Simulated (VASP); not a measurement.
# Al in VASP: single point with PBEsol+D4

Aim: the single point of Al with PBEsol+D4.

Program: VASP 6.6.1. These are calculated values, not measurements. Logs are shortened: lines on timing, memory, paths and dates and some standing lists are left out, and cuts for length are marked.

### 1 The cell of the first run

The cell holds a slab with vacuum, 8 atoms: a = 4.097 Å, b = 4.097 Å, c = 28.062 Å, α = 90.00°, β = 90.00°, γ = 90.00°.

### 2 Single point, PBEsol+D4

File INCAR:

```
PREC = Accurate
ENCUT = 400
EDIFF = 1E-6
ISMEAR = 1
SIGMA = 0.1
LREAL = F
LASPH = T
NELM = 120
ALGO = Normal
ISIF = 2
LWAVE = F
LCHARG = F
LDIPOL = T
IDIPOL = 3
DIPOL = 0.5 0.5 0.684
GGA = PS
IVDW = 13
NBANDS = 22
GGA_COMPAT = F
NELMDL = -8
```

File KPOINTS:

```
regular mesh
0
Gamma
  10 10 1
```

File POSCAR:

```
Al
1.0
    4.0966567157      0.0000000000      0.0000000000
    0.0000000000      4.0966567157      0.0000000000
    0.0000000000      0.0000000000     28.0620155345
Al
8
Direct
    0.5000000000      0.0000000000      0.5776903445
    0.0000000000      0.5000000000      0.5776903445
    0.0000000000      1.0000000000      0.6484632998
    0.5000000000      0.5000000000      0.6498520310
    0.5000000000      1.0000000000      0.7193026613
    0.0000000000      0.5000000000      0.7193026613
    0.0000000000      1.0000000000      0.7914378579
    0.5000000000      0.5000000000      0.7899081023
```

Potentials or basis: VASP PAW PBE potentials, release 64 (Al).

Run with:

```console
$ cat potpaw_PBE.64/Al/POTCAR > POTCAR
$ mpirun -np 1 vasp_std > vasp.out
```

OUTCAR:

```text
PREC = Accurate
   ENCUT = 400
   EDIFF = 1E-6
   ISMEAR = 1
   LREAL = F
   LASPH = T
   NELM = 120
   ISIF = 2
   GGA = PS
   IVDW = 13
   NELMDL = -8

 ion  position               nearest neighbor table
   1  0.500  0.000  0.578-   3 2.85   3 2.85   4 2.88   4 2.88   2 2.90   2 2.90   2 2.90   2 2.90

   2  0.000  0.500  0.578-   3 2.85   3 2.85   4 2.88   4 2.88   1 2.90   1 2.90   1 2.90   1 2.90

   3  0.000  0.000  0.648-   1 2.85   2 2.85   2 2.85   1 2.85   5 2.85   6 2.85   6 2.85   5 2.85
                             4 2.90   4 2.90   4 2.90   4 2.90
   4  0.500  0.500  0.650-   5 2.83   6 2.83   5 2.83   6 2.83   1 2.88   1 2.88   2 2.88   2 2.88
                             3 2.90   3 2.90   3 2.90   3 2.90
   5  0.500  0.000  0.719-   4 2.83   4 2.83   8 2.85   8 2.85   3 2.85   3 2.85   7 2.88   7 2.88
                             6 2.90   6 2.90   6 2.90   6 2.90
   6  0.000  0.500  0.719-   4 2.83   4 2.83   8 2.85   8 2.85   3 2.85   3 2.85   7 2.88   7 2.88
                             5 2.90   5 2.90   5 2.90   5 2.90
   7  0.000  0.000  0.791-   5 2.88   6 2.88   6 2.88   5 2.88   8 2.90   8 2.90   8 2.90   8 2.90

   8  0.500  0.500  0.790-   5 2.85   6 2.85   5 2.85   6 2.85   7 2.90   7 2.90   7 2.90   7 2.90

  LATTYP: Found a simple tetragonal cell.
 ALAT       =     4.0966567157
 C/A-ratio  =     6.8499797474

  Lattice vectors:

 A1 = (   4.0966567157,   0.0000000000,   0.0000000000)
 A2 = (   0.0000000000,   4.0966567157,   0.0000000000)
 A3 = (   0.0000000000,   0.0000000000,  28.0620155345)

Analysis of symmetry for initial positions (statically):
=====================================================================
 Subroutine PRICEL returns:
 Original cell was already a primitive cell.

 Routine SETGRP: Setting up the symmetry group for a
 simple tetragonal supercell.

 Subroutine GETGRP returns: Found  8 space group operations
 (whereof  8 operations were pure point group operations)
 out of a pool of 16 trial point group operations.

The static configuration has the point symmetry C_4v.

Analysis of symmetry for dynamics (positions and initial velocities):
=====================================================================
 Subroutine PRICEL returns:
 Original cell was already a primitive cell.

 Routine SETGRP: Setting up the symmetry group for a
 simple tetragonal supercell.

 Subroutine GETGRP returns: Found  8 space group operations
 (whereof  8 operations were pure point group operations)
 out of a pool of 16 trial point group operations.

The dynamic configuration has the point symmetry C_4v.

 Subroutine INISYM returns: Found  8 space group operations
 (whereof  8 operations are pure point group operations),
 and found     1 'primitive' translations

----------------------------------------------------------------------------------------

                                     Primitive cell

  volume of cell :     470.9535

  direct lattice vectors                    reciprocal lattice vectors
     4.096656716  0.000000000  0.000000000     0.244101488  0.000000000  0.000000000
     0.000000000  4.096656716  0.000000000     0.000000000  0.244101488  0.000000000
     0.000000000  0.000000000 28.062015534     0.000000000  0.000000000  0.035635359

  length of vectors
     4.096656716  4.096656716 28.062015534     0.244101488  0.244101488  0.035635359

  position of ions in fractional coordinates (direct lattice)
     0.500000000  0.000000000  0.577690344
     0.000000000  0.500000000  0.577690344
     0.000000000  0.000000000  0.648463300
     0.500000000  0.500000000  0.649852031
     0.500000000  0.000000000  0.719302661
     0.000000000  0.500000000  0.719302661
     0.000000000  0.000000000  0.791437858
     0.500000000  0.500000000  0.789908102

  ion indices of the primitive-cell ions
   primitive index   ion index
                 1           1
                 2           2
                 3           3
                 4           4
                 5           5
                 6           6
                 7           7
                 8           8

----------------------------------------------------------------------------------------

 KPOINTS: regular mesh

Automatic generation of k-mesh.
 Grid dimensions read from file:
 generate k-points for:   10   10    1

 Generating k-lattice:

  Cartesian coordinates                     Fractional coordinates (reciprocal lattice)
     0.024410149  0.000000000  0.000000000     0.100000000  0.000000000  0.000000000
     0.000000000  0.024410149  0.000000000     0.000000000  0.100000000  0.000000000
     0.000000000  0.000000000  0.035635359     0.000000000  0.000000000  1.000000000

  Length of vectors
     0.024410149  0.024410149  0.035635359

  Shift w.r.t. Gamma in fractional coordinates (k-lattice)
     0.000000000  0.000000000  0.000000000

 Subroutine IBZKPT returns following result:
 ===========================================

 Found     21 irreducible k-points:

 Following reciprocal coordinates:
            Coordinates               Weight
  0.000000  0.000000  0.000000      1.000000
  0.100000  0.000000  0.000000      4.000000
  0.200000  0.000000  0.000000      4.000000
  0.300000  0.000000  0.000000      4.000000
  0.400000  0.000000  0.000000      4.000000
  0.500000  0.000000  0.000000      2.000000
[... 13 lines left out ...]
  0.500000  0.400000  0.000000      4.000000
  0.500000  0.500000  0.000000      1.000000
   k-points           NKPTS =     21   k-points in BZ     NKDIM =     21   number of bands    NBANDS=     22
   number of dos      NEDOS =    301   number of ions     NIONS =      8
   total plane-waves  NPLWV = 150528
   dimension x,y,z NGX =    28 NGY =   28 NGZ =  192
   dimension x,y,z NGXF=    56 NGYF=   56 NGZF=  384
   ions per type =               8
   NGX,Y,Z   is equivalent  to a cutoff of  11.36, 11.36, 11.37 a.u.
   NGXF,Y,Z  is equivalent  to a cutoff of  22.73, 22.73, 22.75 a.u.
 SYSTEM =  unknown system
   PREC   = accura    normal or accurate (medium, high low for compatibility)
   ISTART =      0    job   : 0-new  1-cont  2-samecut
   ICHARG =      2    charge: 1-file 2-atom 10-const
   ISPIN  =      1    spin polarized calculation?
   LNONCOLLINEAR =      F non collinear calculations
   LSORBIT =      F    spin-orbit coupling
   LASPH  =      T    aspherical Exc in radial PAW
   ENCUT  =  400.0 eV  29.40 Ry    5.42 a.u.   6.68  6.68 45.76*2*pi/ulx,y,z
   NELM   =    120;   NELMIN=  2; NELMDL= -8     # of ELM steps
   EDIFF  = 0.1E-05   stopping-criterion for ELM
   LREAL  =      F    real-space projection
   EDIFFG = 0.1E-04   stopping-criterion for IOM
   NSW    =      0    number of steps for IOM
   IBRION =     -1    ionic relax: 0-MD 1-quasi-New 2-CG
   NFREE  =      0    steps in history (QN), initial steepest desc. (CG)
   ISIF   =      2    stress and relaxation
   ISYM   =      2    0-nonsym 1-usesym 2-fastsym
   POTIM  = 0.5000    time-step for ionic-motion
   TEBEG  =    0.0;   TEEND  =   0.0 temperature during run
   PSTRESS=    0.0 pullay stress
   NELECT =      24.0000    total number of electrons
   NUPDOWN=      -1.0000    fix difference up-down
   EMIN   =  10.00;   EMAX   =-10.00  energy-range for DOS
   EFERMI =   0.00;   METHOD = LEGACY
   ISMEAR =     1;   SIGMA  =   0.10  broadening in eV -4-tet -1-fermi 0-gaus
   EFERMI_NEDOS =   21; number of points for ismear=-14 and -15
   IALGO  =     38    algorithm
   IMIX   =      4    mixing-type and parameters
     AMIX     =   0.40;   BMIX     =  1.00
     AMIX_MAG =   1.60;   BMIX_MAG =  1.00
  volume/ion in A,a.u.               =      58.87       397.27
  Fermi-wavevector in a.u.,A,eV,Ry     =   0.606950  1.146968  5.012219  0.368388
  Thomas-Fermi vector in A             =   1.661232
   LORBIT       =      0    0 simple, 1 ext, 2 COOP (PROOUT), +10 PAW based schemes
   GGA     = PS    functional components
   LHFCALC =     F    Hartree Fock is set to
   AEXX    =    0.0000 exact exchange contribution
   IVDW    =    13    specifies the selected vdW correction
   LEPSILON=     F    determine dielectric tensor
   LRPA    =     F    only Hartree local field effects (RPA)
 non-spin polarized calculation
 Methfessel and Paxton  Order N= 1 SIGMA  =   0.10
  energy-cutoff  :      400.00
  volume of cell :      470.95
 maximum number of plane-waves:      8599
 NGX is ok and might be reduce to    28

 dipolmoment           0.000000      0.000000     -0.000542 electrons x Angstroem

 number of electron      23.9999999 magnetization

 dipolmoment           0.000000      0.000000      0.000025 electrons x Angstroem

 Free energy of the ion-electron system (eV)
  ---------------------------------------------------
  ext. energy  EPLUGINS =         0.00000000
  ---------------------------------------------------
  free energy    TOTEN  =       -30.26019173 eV

  energy without entropy =      -30.25877431  energy(sigma->0) =      -30.25971926

 E-fermi :  -0.8780     XC(G=0):  -3.6178

 val. band max:       -0.9129402850   @ k =   0.1000   0.1000   0.0000
 cond. band min:      -0.8718317267   @ k =   0.3000   0.1000   0.0000
 fundamental gap:      0.0411085583
 Fermi energy:        -0.8780488366

 k-point     1 :       0.0000    0.0000    0.0000
  band No.  band energies     occupation
      1     -11.4774      2.00000
      2     -10.0144      2.00000
      3      -7.8404      2.00000
      4      -4.9560      2.00000
      5      -3.4967      2.00000
      6      -3.4967      2.00000
[... 14 lines left out ...]
     21       2.7643      0.00000
     22       3.5273      0.00000

 k-point     2 :       0.1000    0.0000    0.0000
  band No.  band energies     occupation
      1     -11.3895      2.00000
      2      -9.9272      2.00000
      3      -7.7542      2.00000
      4      -4.8707      2.00000
      5      -4.5815      2.00000
      6      -3.4158      2.00000
[... 467 lines left out ...]
 k-point    21 :       0.5000    0.5000    0.0000
  band No.  band energies     occupation
      1      -7.1788      2.00000
      2      -7.1484      2.00000
      3      -7.1484      2.00000
      4      -7.1213      2.00000
      5      -5.7188      2.00000
      6      -5.7146      2.00000
[... 14 lines left out ...]
     21       5.1087      0.00000
     22       5.1562      0.00000

------------------------ aborting loop because EDIFF is reached ----------------------------------------

 vacuum level on the upper side and lower side of the slab       (xc-potential included)        -0.143        -0.144

  DFT-D4 for vdW energy calculation

  Edisp (eV):   -1.07815

  FORCE on cell =-STRESS in cart. coord.  units (eV):
  Direction    XX          YY          ZZ          XY          YZ          ZX
  --------------------------------------------------------------------------------------
  -------------------------------------------------------------------------------------
  Total      -7.45362    -7.45362     0.59866     0.00000     0.00000    -0.00000
  in kB     -25.35712   -25.35712     2.03664     0.00000     0.00000    -0.00000
  external pressure =      -16.23 kB  Pullay stress =        0.00 kB

 VOLUME and BASIS-vectors are now :
 -----------------------------------------------------------------------------
  energy-cutoff  :      400.00
  volume of cell :      470.95
      direct lattice vectors                 reciprocal lattice vectors
     4.096656716  0.000000000  0.000000000     0.244101488  0.000000000  0.000000000
     0.000000000  4.096656716  0.000000000     0.000000000  0.244101488  0.000000000
     0.000000000  0.000000000 28.062015534     0.000000000  0.000000000  0.035635359

 POSITION                                       TOTAL-FORCE (eV/Angst)
 -----------------------------------------------------------------------------------
      2.04833      0.00000     16.21116        -0.000000      0.000000     -0.036103
      0.00000      2.04833     16.21116        -0.000000     -0.000000     -0.036103
      0.00000      0.00000     18.19719        -0.000000     -0.000000      0.046517
      2.04833      2.04833     18.23616        -0.000000      0.000000     -0.130242
      2.04833      0.00000     20.18508        -0.000000      0.000000      0.034834
      0.00000      2.04833     20.18508        -0.000000     -0.000000      0.034834
      0.00000      0.00000     22.20934        -0.000000      0.000000     -0.017163
      2.04833      2.04833     22.16641         0.000000      0.000000      0.103426
 -----------------------------------------------------------------------------------
    total drift:                               -0.000000      0.000000     -0.000015

  FREE ENERGIE OF THE ION-ELECTRON SYSTEM (eV)
  ---------------------------------------------------
  free  energy   TOTEN  =       -31.3383447578 eV

  energy  without entropy=      -31.3369273342  energy(sigma->0) =      -31.33787228

 vacuum level on the upper side and lower side of the slab         3.405         3.404
```

It took 5.4 min on 1 thread of Intel Xeon 8481C, shared host; peak memory 0.43 GiB.

What came out:

| Item | Value |
| --- | --- |
| Free energy | -31.3383 eV |
| Largest force | 0.130 eV/Å |
| Band gap on the k mesh | zero (bands 12 and 13 overlap by 1.18 eV) |
| Dispersion energy per atom | -0.135 eV |

Forces in eV/Å, atoms in the order of the input:
```
Al   0.000  0.000 -0.036
Al   0.000  0.000 -0.036
Al   0.000  0.000  0.047
Al   0.000  0.000 -0.130
Al   0.000  0.000  0.035
Al   0.000  0.000  0.035
Al   0.000  0.000 -0.017
Al   0.000  0.000  0.103
```

Levels at points of the mesh, in eV from the Fermi level:
```
           k point  band 10  band 11  band 12  band 13  band 14  band 15
(0.00, 0.00, 0.00)    -1.26    -1.26     0.14     0.14     0.78     0.78
(0.50, 0.00, 0.00)    -0.57     0.24     0.26     0.76     0.77     0.77
(0.50, 0.50, 0.00)    -2.73    -2.73    -2.72     0.13     0.13     0.13
```

Caveat: the PAW data sets were made with another functional, which shifts forces and pressure a little.

The gap in the log of VASP goes by the Fermi energy; the results here count the filled bands.